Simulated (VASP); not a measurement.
# As7P (P1) in VASP: single point with PBE+D3(BJ)

Aim: the single point of As7P with PBE+D3(BJ).

Program: VASP 6.6.1. These are calculated values, not measurements. Logs are shortened: lines on timing, memory, paths and dates and some standing lists are left out, and cuts for length are marked.

**1. The cell of the first run**

The typed cell holds 8 atoms: a = 5.655 Å, b = 5.654 Å, c = 5.686 Å, α = 102.11°, β = 102.16°, γ = 98.67°.

**2. Single point, PBE+D3(BJ)**

Input file INCAR:

```
  ALGO = Normal
  EDIFF = 1E-6
  ENCUT = 500
  GGA = PE
  GGA_COMPAT = False
  ISIF = 2
  ISMEAR = 0
  IVDW = 12
  LASPH = True
  LCHARG = False
  LREAL = False
  LWAVE = False
  NBANDS = 30
  NELM = 120
  PREC = Accurate
  SIGMA = 0.1
```

Input file KPOINTS:

```
k-points
0
Gamma
  4 4 4
```

Input file POSCAR:

```
As7P
1.0
    3.6850792078     -0.0014335388     -4.2896668516
    3.6841429747     -0.0037877189      4.2889578517
   -1.8381791137     -5.3807107169      0.0015862209
As P
7 1
Direct
    0.4181498266      0.4830962527      0.7720414793
    0.9043513455      0.9686911419      0.7742457917
    0.0304971060      0.5820393199      0.2257745568
    0.5283625641      0.0785110427      0.2157472115
    0.5836411234      0.5261410496      0.2248892605
    0.0866967059      0.0284493106      0.2272575033
    0.9681957583      0.4185960249      0.7729085482
    0.4801055702      0.9144758578      0.7871356486
```

Potentials or basis: VASP PAW PBE potentials, release 64 (As, P).

Command:

```bash
> cat potpaw_PBE.64/As/POTCAR potpaw_PBE.64/P/POTCAR > POTCAR
> mpirun -np 1 vasp_std > vasp.out
```

OUTCAR:

```text
EDIFF = 1E-6
   ENCUT = 500
   GGA = PE
   ISIF = 2
   ISMEAR = 0
   IVDW = 12
   LASPH = True
   LREAL = False
   NELM = 120
   PREC = Accurate
 IVDW          = 12

 ion  position               nearest neighbor table
   1  0.418  0.483  0.772-   8 2.39   5 2.49   7 2.52
   2  0.904  0.969  0.774-   8 2.39   6 2.49   7 2.52
   3  0.030  0.582  0.226-   7 2.48   6 2.49   5 2.50
   4  0.528  0.079  0.216-   8 2.36   6 2.49   5 2.49
   5  0.584  0.526  0.225-   4 2.49   1 2.49   3 2.50
   6  0.087  0.028  0.227-   4 2.49   3 2.49   2 2.49
   7  0.968  0.419  0.773-   3 2.48   2 2.52   1 2.52
   8  0.480  0.914  0.787-   4 2.36   2 2.39   1 2.39

  LATTYP: Found a triclinic cell.
 ALAT       =     5.6551792651
 B/A-ratio  =     1.5169501576
 C/A-ratio  =     1.0054555493
 COS(alpha) =     0.0005739376
 COS(beta)  =     0.2106302469
 COS(gamma) =     0.7586087449

  Lattice vectors:

 A1 = (   3.6850792078,  -0.0014335388,  -4.2896668516)
 A2 = (   0.0009362331,   0.0023541801,  -8.5786247033)
 A3 = (   1.8381791137,   5.3807107169,  -0.0015862209)

Analysis of symmetry for initial positions (statically):
=====================================================================
 Subroutine PRICEL returns:
 Original cell was already a primitive cell.

 Routine SETGRP: Setting up the symmetry group for a
 triclinic supercell.

 Subroutine GETGRP returns: Found  1 space group operations
 (whereof  1 operations were pure point group operations)
 out of a pool of  2 trial point group operations.

The static configuration has the point symmetry C_1 .

Analysis of symmetry for dynamics (positions and initial velocities):
=====================================================================
 Subroutine PRICEL returns:
 Original cell was already a primitive cell.

 Routine SETGRP: Setting up the symmetry group for a
 triclinic supercell.

 Subroutine GETGRP returns: Found  1 space group operations
 (whereof  1 operations were pure point group operations)
 out of a pool of  2 trial point group operations.

The dynamic configuration has the point symmetry C_1 .

 Subroutine INISYM returns: Found  1 space group operations
 (whereof  1 operations are pure point group operations),
 and found     1 'primitive' translations

----------------------------------------------------------------------------------------

                                     Primitive cell

  volume of cell :     170.1195

  direct lattice vectors                    reciprocal lattice vectors
     3.685079208 -0.001433539 -4.289666852     0.135655457 -0.046377503 -0.116566724
     3.684142975 -0.003787719  4.288957852     0.135677931 -0.046316452  0.116570898
    -1.838179114 -5.380710717  0.001586221    -0.000131651 -0.185804094 -0.000051003

  length of vectors
     5.655179265  5.654032478  5.686031374     0.184773042  0.184776863  0.185804148

  position of ions in fractional coordinates (direct lattice)
     0.418149827  0.483096253  0.772041479
     0.904351345  0.968691142  0.774245792
     0.030497106  0.582039320  0.225774557
     0.528362564  0.078511043  0.215747212
     0.583641123  0.526141050  0.224889260
     0.086696706  0.028449311  0.227257503
     0.968195758  0.418596025  0.772908548
     0.480105570  0.914475858  0.787135649

  ion indices of the primitive-cell ions
   primitive index   ion index
                 1           1
                 2           2
                 3           3
                 4           4
                 5           5
                 6           6
                 7           7
                 8           8

----------------------------------------------------------------------------------------

 KPOINTS: k-points

Automatic generation of k-mesh.
 Grid dimensions read from file:
 generate k-points for:    4    4    4

 Generating k-lattice:

  Cartesian coordinates                     Fractional coordinates (reciprocal lattice)
     0.033913864 -0.011594376 -0.029141681     0.250000000  0.000000000  0.000000000
     0.033919483 -0.011579113  0.029142725     0.000000000  0.250000000  0.000000000
    -0.000032913 -0.046451024 -0.000012751    -0.000000000  0.000000000  0.250000000

  Length of vectors
     0.046193260  0.046194216  0.046451037

  Shift w.r.t. Gamma in fractional coordinates (k-lattice)
     0.000000000  0.000000000  0.000000000

 Subroutine IBZKPT returns following result:
 ===========================================

 Found     36 irreducible k-points:

 Following reciprocal coordinates:
            Coordinates               Weight
  0.000000  0.000000  0.000000      1.000000
  0.250000 -0.000000  0.000000      2.000000
  0.500000 -0.000000  0.000000      1.000000
  0.000000  0.250000  0.000000      2.000000
  0.250000  0.250000  0.000000      2.000000
  0.500000  0.250000 -0.000000      2.000000
[... 16 lines left out ...]
  0.000000 -0.250000  0.250000      2.000000
  0.250000 -0.250000  0.250000      2.000000
 [... further k-points ...]
   k-points           NKPTS =     36   k-points in BZ     NKDIM =     36   number of bands    NBANDS=     30
   number of dos      NEDOS =    301   number of ions     NIONS =      8
   total plane-waves  NPLWV =  74088
   dimension x,y,z NGX =    42 NGY =   42 NGZ =   42
   dimension x,y,z NGXF=    84 NGYF=   84 NGZF=   84
   ions per type =               7   1
   NGX,Y,Z   is equivalent  to a cutoff of  12.35, 12.35, 12.28 a.u.
   NGXF,Y,Z  is equivalent  to a cutoff of  24.69, 24.70, 24.56 a.u.
 SYSTEM =  unknown system
   PREC   = accura    normal or accurate (medium, high low for compatibility)
   ISTART =      0    job   : 0-new  1-cont  2-samecut
   ICHARG =      2    charge: 1-file 2-atom 10-const
   ISPIN  =      1    spin polarized calculation?
   LNONCOLLINEAR =      F non collinear calculations
   LSORBIT =      F    spin-orbit coupling
   LASPH  =      T    aspherical Exc in radial PAW
   ENCUT  =  500.0 eV  36.75 Ry    6.06 a.u.  10.31 10.31 10.37*2*pi/ulx,y,z
   NELM   =    120;   NELMIN=  2; NELMDL= -5     # of ELM steps
   EDIFF  = 0.1E-05   stopping-criterion for ELM
   LREAL  =      F    real-space projection
   EDIFFG = 0.1E-04   stopping-criterion for IOM
   NSW    =      0    number of steps for IOM
   IBRION =     -1    ionic relax: 0-MD 1-quasi-New 2-CG
   NFREE  =      0    steps in history (QN), initial steepest desc. (CG)
   ISIF   =      2    stress and relaxation
   ISYM   =      2    0-nonsym 1-usesym 2-fastsym
   POTIM  = 0.5000    time-step for ionic-motion
   TEBEG  =    0.0;   TEEND  =   0.0 temperature during run
   PSTRESS=    0.0 pullay stress
   NELECT =      40.0000    total number of electrons
   NUPDOWN=      -1.0000    fix difference up-down
   EMIN   =  10.00;   EMAX   =-10.00  energy-range for DOS
   EFERMI =   0.00;   METHOD = LEGACY
   ISMEAR =     0;   SIGMA  =   0.10  broadening in eV -4-tet -1-fermi 0-gaus
   EFERMI_NEDOS =   21; number of points for ismear=-14 and -15
   IALGO  =     38    algorithm
   IMIX   =      4    mixing-type and parameters
     AMIX     =   0.40;   BMIX     =  1.00
     AMIX_MAG =   1.60;   BMIX_MAG =  1.00
  volume/ion in A,a.u.               =      21.26       143.50
  Fermi-wavevector in a.u.,A,eV,Ry     =   1.010439  1.909453 13.891374  1.020987
  Thomas-Fermi vector in A             =   2.143428
   LORBIT       =      0    0 simple, 1 ext, 2 COOP (PROOUT), +10 PAW based schemes
   GGA     = PE    functional components
   LHFCALC =     F    Hartree Fock is set to
   AEXX    =    0.0000 exact exchange contribution
   IVDW    =    12    specifies the selected vdW correction
   LEPSILON=     F    determine dielectric tensor
   LRPA    =     F    only Hartree local field effects (RPA)
 non-spin polarized calculation
 Gauss-broadening in eV      SIGMA  =   0.10
  energy-cutoff  :      500.00
  volume of cell :      170.12
 maximum number of plane-waves:      4337
 NGX is ok and might be reduce to    42

 number of electron      40.0000001 magnetization

 Free energy of the ion-electron system (eV)
  ---------------------------------------------------
  ext. energy  EPLUGINS =         0.00000000
  ---------------------------------------------------
  free energy    TOTEN  =       -37.70692690 eV

  energy without entropy =      -37.70686255  energy(sigma->0) =      -37.70689472

 E-fermi :   5.1553     XC(G=0):  -9.9566

 val. band max:        4.9539049400   @ k =  -0.0000   0.2500   0.5000
 cond. band min:       5.3386880074   @ k =   0.0000   0.0000   0.5000
 fundamental gap:      0.3847830675
 Fermi energy:         5.1553417708

 k-point     1 :       0.0000    0.0000    0.0000
  band No.  band energies     occupation
      1      -9.6312      2.00000
      2      -6.7004      2.00000
      3      -6.6496      2.00000
      4      -6.6213      2.00000
      5      -4.6256      2.00000
      6      -4.4446      2.00000
[... 22 lines left out ...]
     29      10.4253      0.00000
     30      10.6257      0.00000

 k-point     2 :       0.2500   -0.0000    0.0000
  band No.  band energies     occupation
      1      -9.3673      2.00000
      2      -7.4705      2.00000
      3      -6.6016      2.00000
      4      -6.5380      2.00000
      5      -4.6703      2.00000
      6      -4.2276      2.00000
[... 22 lines left out ...]
     29       9.9739      0.00000
     30      10.1446      0.00000

 k-point     3 :       0.5000   -0.0000    0.0000
  band No.  band energies     occupation
      1      -8.6519      2.00000
      2      -8.5494      2.00000
      3      -6.5027      2.00000
      4      -6.4386      2.00000
      5      -4.8234      2.00000
      6      -4.5637      2.00000
[... 22 lines left out ...]
     29       9.7378      0.00000
     30       9.8413      0.00000

 k-point     4 :       0.0000    0.2500    0.0000
  band No.  band energies     occupation
      1      -9.3662      2.00000
      2      -7.4678      2.00000
      3      -6.5890      2.00000
      4      -6.5645      2.00000
      5      -4.6687      2.00000
      6      -4.2263      2.00000
[... 22 lines left out ...]
     29      10.0137      0.00000
     30      10.1431      0.00000

 k-point     5 :       0.2500    0.2500    0.0000
  band No.  band energies     occupation
      1      -8.9802      2.00000
      2      -7.6009      2.00000
      3      -7.5603      2.00000
      4      -6.1632      2.00000
      5      -4.8436      2.00000
      6      -3.9035      2.00000
[... 22 lines left out ...]
     29       9.2749      0.00000
     30       9.4702      0.00000
[... 526 lines left out ...]
     29       7.8176      0.00000
     30       8.7535      0.00000

 k-point    22 :      -0.2500    0.5000    0.2500
  band No.  band energies     occupation
      1      -8.3997      2.00000
      2      -8.1803      2.00000
      3      -7.3721      2.00000
      4      -5.9699      2.00000
      5      -5.1983      2.00000
      6      -4.6343      2.00000
[... 22 lines left out ...]
     29       8.6596      0.00000
     30       8.7363      0.00000

 k-point    23 :       0.0000   -0.2500    0.2500
  band No.  band energies     occupation
      1      -9.2783      2.00000
      2      -7.2754      2.00000
      3      -6.7877      2.00000
      4      -6.5912      2.00000
      5      -5.0552      2.00000
      6      -4.2774      2.00000
[... 22 lines left out ...]
     29       9.7333      0.00000
     30      10.0590      0.00000

 k-point    24 :       0.2500   -0.2500    0.2500
  band No.  band energies     occupation
      1      -9.0700      2.00000
      2      -7.1477      2.00000
      3      -7.0448      2.00000
      4      -6.7746      2.00000
      5      -4.9416      2.00000
      6      -4.5672      2.00000
[... 22 lines left out ...]
     29       9.0237      0.00000
     30       9.1426      0.00000

 [... further k-points ...]

------------------------ aborting loop because EDIFF is reached ----------------------------------------

 Edisp (eV)   -3.29473

 E8    (eV) :    -1.3779

  FORCE on cell =-STRESS in cart. coord.  units (eV):
  Direction    XX          YY          ZZ          XY          YZ          ZX
  --------------------------------------------------------------------------------------
  -------------------------------------------------------------------------------------
  Total       0.42434     0.21217     0.36879    -0.00011    -0.03092     0.00332
  in kB       3.99641     1.99817     3.47327    -0.00105    -0.29123     0.03128
  external pressure =        3.16 kB  Pullay stress =        0.00 kB

 VOLUME and BASIS-vectors are now :
 -----------------------------------------------------------------------------
  energy-cutoff  :      500.00
  volume of cell :      170.12
      direct lattice vectors                 reciprocal lattice vectors
     3.685079208 -0.001433539 -4.289666852     0.135655457 -0.046377503 -0.116566724
     3.684142975 -0.003787719  4.288957852     0.135677931 -0.046316452  0.116570898
    -1.838179114 -5.380710717  0.001586221    -0.000131651 -0.185804094 -0.000051003

 POSITION                                       TOTAL-FORCE (eV/Angst)
 -----------------------------------------------------------------------------------
      1.90156     -4.15656      0.27948         0.006435      0.019380     -0.035459
      5.47820     -4.17096      0.27654        -0.007377      0.017521     -0.035274
      1.84169     -1.21708      2.36588        -0.002973     -0.016180     -0.077892
      1.83972     -1.16193     -1.92943         0.001511     -0.008477     -0.065876
      3.67576     -1.21289     -0.24667         0.003380     -0.026667      0.067106
      0.00656     -1.22304     -0.24952        -0.002202     -0.023885      0.071268
      3.68930     -4.16177     -2.35667         0.001073      0.018307      0.046317
      3.69139     -4.23950      1.86390         0.000152      0.020001      0.029810
 -----------------------------------------------------------------------------------
    total drift:                                0.000070      0.000214     -0.000159

  FREE ENERGIE OF THE ION-ELECTRON SYSTEM (eV)
  ---------------------------------------------------
  free  energy   TOTEN  =       -41.0016527104 eV

  energy  without entropy=      -41.0015883622  energy(sigma->0) =      -41.00162054
```

Wall time 3 min (1 thread of Intel Xeon 8481C, shared host); peak memory 0.33 GiB.

Results:

| Item | Value |
| --- | --- |
| Free energy | -41.0017 eV |
| Pressure | 0.3 GPa |
| Largest force | 0.080 eV/Å |
| Band gap on the k mesh | 0.38 eV (least direct gap 0.46 eV) |
| Dispersion energy per atom | -0.412 eV |

Forces on the atoms (eV/Å):
```
As   0.006  0.019 -0.035
As  -0.007  0.018 -0.035
As  -0.003 -0.016 -0.078
As   0.002 -0.008 -0.066
As   0.003 -0.027  0.067
As  -0.002 -0.024  0.071
As   0.001  0.018  0.046
P    0.000  0.020  0.030
```

A k mesh can miss the band edges.
